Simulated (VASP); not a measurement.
# NbC (Fm-3m) in VASP: single point with BLYP+D4

Aim: the single point of NbC with BLYP+D4.

Program: VASP 6.6.1. These are calculated values, not measurements. Logs are shortened: lines on timing, memory, paths and dates and some standing lists are left out, and cuts for length are marked.

### 1 The cell of the first run

It takes space group Fm-3m (No. 225, cubic). The conventional cell has a = 4.469 Å, b = 4.469 Å, c = 4.469 Å, α = 90.00°, β = 90.00°, γ = 90.00°. Within 3.0 Å of Nb (site symmetry m-3m) lie 6 C at 2.23 Å. Within 3.0 Å of C (site symmetry m-3m) lie 6 Nb at 2.23 Å.

### 2 Single point, BLYP+D4

File INCAR:

```
PREC = Accurate
ENCUT = 1300
EDIFF = 1E-6
ISMEAR = -1
SIGMA = 0.1
LREAL = F
LASPH = T
NELM = 120
ALGO = Normal
ISIF = 2
LWAVE = F
LCHARG = T
GGA = B5
ALDAX = 1.0
AGGAX = 1.0
AGGAC = 1.0
ALDAC = 0.0
IVDW = 13
VDW_S6 = 1.0
VDW_S8 = 2.34076671
VDW_A1 = 0.44488865
VDW_A2 = 4.0933009
LELF = T
LVHAR = T
NBANDS = 16
GGA_COMPAT = F
```

File KPOINTS:

```
regular mesh
0
Gamma
  10 10 10
```

File POSCAR:

```
NbC
1.0
    0.0000000000      2.2345500000      2.2345500000
    2.2345500000      0.0000000000      2.2345500000
    2.2345500000      2.2345500000      0.0000000000
Nb C
1 1
Direct
    0.0000000000      0.0000000000      0.0000000000
    0.5000000000      0.5000000000      0.5000000000
```

Potentials or basis: VASP PAW PBE potentials, release 64 (Nb_sv, C_h).

Command:

```console
cat potpaw_PBE.64/Nb_sv/POTCAR potpaw_PBE.64/C_h/POTCAR > POTCAR
mpirun -np 1 vasp_std > vasp.out
```

OUTCAR:

```text
PREC = Accurate
   ENCUT = 1300
   EDIFF = 1E-6
   ISMEAR = -1
   LREAL = F
   LASPH = T
   NELM = 120
   ISIF = 2
   GGA = B5
   IVDW = 13

 ion  position               nearest neighbor table
   1  0.000  0.000  0.000-   2 2.23   2 2.23   2 2.23   2 2.23   2 2.23   2 2.23
   2  0.500  0.500  0.500-   1 2.23   1 2.23   1 2.23   1 2.23   1 2.23   1 2.23

  LATTYP: Found a face centered cubic cell.
 ALAT       =     4.4691000000

  Lattice vectors:

 A1 = (   0.0000000000,   2.2345500000,   2.2345500000)
 A2 = (   2.2345500000,   0.0000000000,   2.2345500000)
 A3 = (   2.2345500000,   2.2345500000,   0.0000000000)

Analysis of symmetry for initial positions (statically):
=====================================================================
 Subroutine PRICEL returns:
 Original cell was already a primitive cell.

 Routine SETGRP: Setting up the symmetry group for a
 face centered cubic supercell.

 Subroutine GETGRP returns: Found 48 space group operations
 (whereof 48 operations were pure point group operations)
 out of a pool of 48 trial point group operations.

The static configuration has the point symmetry O_h .

Analysis of symmetry for dynamics (positions and initial velocities):
=====================================================================
 Subroutine PRICEL returns:
 Original cell was already a primitive cell.

 Routine SETGRP: Setting up the symmetry group for a
 face centered cubic supercell.

 Subroutine GETGRP returns: Found 48 space group operations
 (whereof 48 operations were pure point group operations)
 out of a pool of 48 trial point group operations.

The dynamic configuration has the point symmetry O_h .

 Subroutine INISYM returns: Found 48 space group operations
 (whereof 48 operations are pure point group operations),
 and found     1 'primitive' translations

----------------------------------------------------------------------------------------

                                     Primitive cell

  volume of cell :      22.3152

  direct lattice vectors                    reciprocal lattice vectors
     0.000000000  2.234550000  2.234550000    -0.223758699  0.223758699  0.223758699
     2.234550000  0.000000000  2.234550000     0.223758699 -0.223758699  0.223758699
     2.234550000  2.234550000  0.000000000     0.223758699  0.223758699 -0.223758699

  length of vectors
     3.160130916  3.160130916  3.160130916     0.387561435  0.387561435  0.387561435

  position of ions in fractional coordinates (direct lattice)
     0.000000000  0.000000000  0.000000000
     0.500000000  0.500000000  0.500000000

  ion indices of the primitive-cell ions
   primitive index   ion index
                 1           1
                 2           2

----------------------------------------------------------------------------------------

 KPOINTS: regular mesh

Automatic generation of k-mesh.
 Grid dimensions read from file:
 generate k-points for:   10   10   10

 Generating k-lattice:

  Cartesian coordinates                     Fractional coordinates (reciprocal lattice)
    -0.022375870  0.022375870  0.022375870     0.100000000  0.000000000  0.000000000
     0.022375870 -0.022375870  0.022375870     0.000000000  0.100000000  0.000000000
     0.022375870  0.022375870 -0.022375870     0.000000000  0.000000000  0.100000000

  Length of vectors
     0.038756143  0.038756143  0.038756143

  Shift w.r.t. Gamma in fractional coordinates (k-lattice)
     0.000000000  0.000000000  0.000000000

 Subroutine IBZKPT returns following result:
 ===========================================

 Found     47 irreducible k-points:

 Following reciprocal coordinates:
            Coordinates               Weight
  0.000000  0.000000  0.000000      1.000000
  0.100000  0.000000  0.000000      8.000000
  0.200000  0.000000  0.000000      8.000000
  0.300000  0.000000  0.000000      8.000000
  0.400000  0.000000  0.000000      8.000000
  0.500000  0.000000  0.000000      4.000000
[... 16 lines left out ...]
  0.300000  0.300000  0.000000      6.000000
  0.400000  0.300000  0.000000     24.000000
 [... further k-points ...]
   k-points           NKPTS =     47   k-points in BZ     NKDIM =     47   number of bands    NBANDS=     16
   number of dos      NEDOS =    301   number of ions     NIONS =      2
   total plane-waves  NPLWV =  64000
   dimension x,y,z NGX =    40 NGY =   40 NGZ =   40
   dimension x,y,z NGXF=    80 NGYF=   80 NGZF=   80
   ions per type =               1   1
   NGX,Y,Z   is equivalent  to a cutoff of  21.04, 21.04, 21.04 a.u.
   NGXF,Y,Z  is equivalent  to a cutoff of  42.09, 42.09, 42.09 a.u.
 SYSTEM =  unknown system
   PREC   = accura    normal or accurate (medium, high low for compatibility)
   ISTART =      0    job   : 0-new  1-cont  2-samecut
   ICHARG =      2    charge: 1-file 2-atom 10-const
   ISPIN  =      1    spin polarized calculation?
   LNONCOLLINEAR =      F non collinear calculations
   LSORBIT =      F    spin-orbit coupling
   LASPH  =      T    aspherical Exc in radial PAW
   ENCUT  = 1300.0 eV  95.55 Ry    9.77 a.u.   9.29  9.29  9.29*2*pi/ulx,y,z
   NELM   =    120;   NELMIN=  2; NELMDL= -5     # of ELM steps
   EDIFF  = 0.1E-05   stopping-criterion for ELM
   LREAL  =      F    real-space projection
   EDIFFG = 0.1E-04   stopping-criterion for IOM
   NSW    =      0    number of steps for IOM
   IBRION =     -1    ionic relax: 0-MD 1-quasi-New 2-CG
   NFREE  =      0    steps in history (QN), initial steepest desc. (CG)
   ISIF   =      2    stress and relaxation
   ISYM   =      2    0-nonsym 1-usesym 2-fastsym
   POTIM  = 0.5000    time-step for ionic-motion
   TEBEG  =    0.0;   TEEND  =   0.0 temperature during run
   PSTRESS=    0.0 pullay stress
   NELECT =      17.0000    total number of electrons
   NUPDOWN=      -1.0000    fix difference up-down
   EMIN   =  10.00;   EMAX   =-10.00  energy-range for DOS
   EFERMI =   0.00;   METHOD = LEGACY
   ISMEAR =    -1;   SIGMA  =   0.10  broadening in eV -4-tet -1-fermi 0-gaus
   EFERMI_NEDOS =   21; number of points for ismear=-14 and -15
   IALGO  =     38    algorithm
   IMIX   =      4    mixing-type and parameters
     AMIX     =   0.40;   BMIX     =  1.00
     AMIX_MAG =   1.60;   BMIX_MAG =  1.00
  volume/ion in A,a.u.               =      11.16        75.30
  Fermi-wavevector in a.u.,A,eV,Ry     =   1.495172  2.825465 30.416346  2.235538
  Thomas-Fermi vector in A             =   2.607351
   LORBIT       =      0    0 simple, 1 ext, 2 COOP (PROOUT), +10 PAW based schemes
   GGA     = B5    functional components
   LHFCALC =     F    Hartree Fock is set to
   AEXX    =    0.0000 exact exchange contribution
   IVDW    =    13    specifies the selected vdW correction
   LEPSILON=     F    determine dielectric tensor
   LRPA    =     F    only Hartree local field effects (RPA)
 non-spin polarized calculation
  energy-cutoff  :     1300.00
  volume of cell :       22.32
 maximum number of plane-waves:      2421
 NGX is ok and might be reduce to    40
   NGX = 19   NGY = 19   NGZ = 19

 number of electron      17.0000000 magnetization

 Free energy of the ion-electron system (eV)
  ---------------------------------------------------
  ext. energy  EPLUGINS =         0.00000000
  ---------------------------------------------------
  free energy    TOTEN  =       -18.45580603 eV

  energy without entropy =      -18.43817483  energy(sigma->0) =      -18.44699043

 E-fermi :  13.3858     XC(G=0): -12.4253

 val. band max:       13.2259428797   @ k =  -0.4000   0.4000   0.1000
 cond. band min:      13.4843828059   @ k =  -0.2000   0.2000   0.0000
 fundamental gap:      0.2584399262
 Fermi energy:        13.3858116882

 k-point     1 :       0.0000    0.0000    0.0000
  band No.  band energies     occupation
      1     -42.3195      2.00000
      2     -18.1284      2.00000
      3     -18.1284      2.00000
      4     -18.1284      2.00000
      5       0.0813      2.00000
      6      12.1041      1.99999
[... 8 lines left out ...]
     15      23.8995      0.00000
     16      35.7786      0.00000

 k-point     2 :       0.1000    0.0000    0.0000
  band No.  band energies     occupation
      1     -42.3095      2.00000
      2     -18.2120      2.00000
      3     -18.1362      2.00000
      4     -18.1362      2.00000
      5       0.3279      2.00000
      6      11.1383      2.00000
[... 8 lines left out ...]
     15      24.4718      0.00000
     16      34.0596      0.00000

 k-point     3 :       0.2000    0.0000    0.0000
  band No.  band energies     occupation
      1     -42.2830      2.00000
      2     -18.4259      2.00000
      3     -18.1565      2.00000
      4     -18.1565      2.00000
      5       1.0121      2.00000
      6       9.5911      2.00000
[... 8 lines left out ...]
     15      25.7359      0.00000
     16      32.0295      0.00000

 k-point     4 :       0.3000    0.0000    0.0000
  band No.  band energies     occupation
      1     -42.2501      2.00000
      2     -18.6809      2.00000
      3     -18.1814      2.00000
      4     -18.1814      2.00000
      5       1.9877      2.00000
      6       8.0376      2.00000
[... 8 lines left out ...]
     15      26.8384      0.00000
     16      29.3818      0.00000
[... 324 lines left out ...]
 k-point    22 :      -0.2000    0.2000    0.0000
  band No.  band energies     occupation
      1     -42.2387      2.00000
      2     -18.6340      2.00000
      3     -18.3453      2.00000
      4     -18.1720      2.00000
      5       2.1080      2.00000
      6       7.8145      2.00000
[... 8 lines left out ...]
     15      26.5047      0.00000
     16      28.0821      0.00000

 k-point    23 :       0.3000    0.3000    0.0000
  band No.  band energies     occupation
      1     -42.2270      2.00000
      2     -18.6216      2.00000
      3     -18.3139      2.00000
      4     -18.3139      2.00000
      5       1.5957      2.00000
      6       8.0690      2.00000
[... 8 lines left out ...]
     15      27.9563      0.00000
     16      28.9601      0.00000

 k-point    24 :       0.4000    0.3000    0.0000
  band No.  band energies     occupation
      1     -42.2058      2.00000
      2     -18.7250      2.00000
      3     -18.3686      2.00000
      4     -18.3433      2.00000
      5       1.7167      2.00000
      6       8.3061      2.00000
[... 8 lines left out ...]
     15      26.3022      0.00000
     16      29.0636      0.00000

 [... further k-points ...]

------------------------ aborting loop because EDIFF is reached ----------------------------------------

  DFT-D4 for vdW energy calculation

  Edisp (eV):   -1.27537

  FORCE on cell =-STRESS in cart. coord.  units (eV):
  Direction    XX          YY          ZZ          XY          YZ          ZX
  --------------------------------------------------------------------------------------
  -------------------------------------------------------------------------------------
  Total       0.51755     0.51755     0.51755    -0.00000    -0.00000     0.00000
  in kB      37.15907    37.15907    37.15907    -0.00000    -0.00000     0.00000
  external pressure =       37.16 kB  Pullay stress =        0.00 kB

 VOLUME and BASIS-vectors are now :
 -----------------------------------------------------------------------------
  energy-cutoff  :     1300.00
  volume of cell :       22.32
      direct lattice vectors                 reciprocal lattice vectors
     0.000000000  2.234550000  2.234550000    -0.223758699  0.223758699  0.223758699
     2.234550000  0.000000000  2.234550000     0.223758699 -0.223758699  0.223758699
     2.234550000  2.234550000  0.000000000     0.223758699  0.223758699 -0.223758699

 POSITION                                       TOTAL-FORCE (eV/Angst)
 -----------------------------------------------------------------------------------
      0.00000      0.00000      0.00000         0.000000     -0.000000     -0.000000
      2.23455      2.23455      2.23455        -0.000000      0.000000      0.000000
 -----------------------------------------------------------------------------------
    total drift:                                0.000000     -0.000000     -0.000000

  FREE ENERGIE OF THE ION-ELECTRON SYSTEM (eV)
  ---------------------------------------------------
  free  energy   TOTEN  =       -19.7311807004 eV

  energy  without entropy=      -19.7135494995  energy(sigma->0) =      -19.72236510
```

Wall time 68 s (1 thread of Intel Xeon Platinum 8375C at 2.90GHz (Ice Lake), shared host); peak memory 0.27 GiB.

Results:

```yaml
Free_energy: -19.7312 eV
Pressure: 3.7 GPa
Band_gap_on_the_k_mesh: zero (an odd number of electrons rules out a gap without spin polarisation)
Dispersion_energy_per_atom: -0.638 eV
```

Caveat: the cell stands under pressure; the PAW data sets were made with another functional, which shifts forces and pressure a little.

The gap in the log of VASP goes by the Fermi energy; the results here count the filled bands.